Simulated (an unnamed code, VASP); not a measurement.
**One calculation of Sr, two programs**

```
Sr
1.0
     6.82751    0.00000    0.00000
    -3.41376    5.91280    0.00000
     0.00000    0.00000    4.18527
Sr
3
Direct
  0.00000 0.00000 0.00000
  0.33333 0.66667 0.50000
  0.66667 0.33333 0.50000
```

Alike in both runs: task relaxation of cell and atoms; functional BLYP; k mesh 6 × 6 × 8; occupations fermi-dirac, width 0.1 eV; no spin polarisation.

|  | VASP | unnamed code |
| --- | --- | --- |
| version | VASP 6.6.1 | unnamed code |
| potentials or method | VASP PAW PBE potentials, release 64 (Sr_sv) | plane waves (420 eV) with PAW, scalar-relativistic |
| plane-wave cutoff (eV) | 600 | 420 |
| valence electrons in the cell | 30 | 30 |

```tsv
	VASP	unnamed code	unnamed code less VASP
relaxed volume (Å³/atom)	56.95	56.92	-0.026
relaxed length of the cell vector where the two differ most in proportion (Å)	6.906	6.904	-0.0022
```

VASP's potentials were made for PBE, not for BLYP.
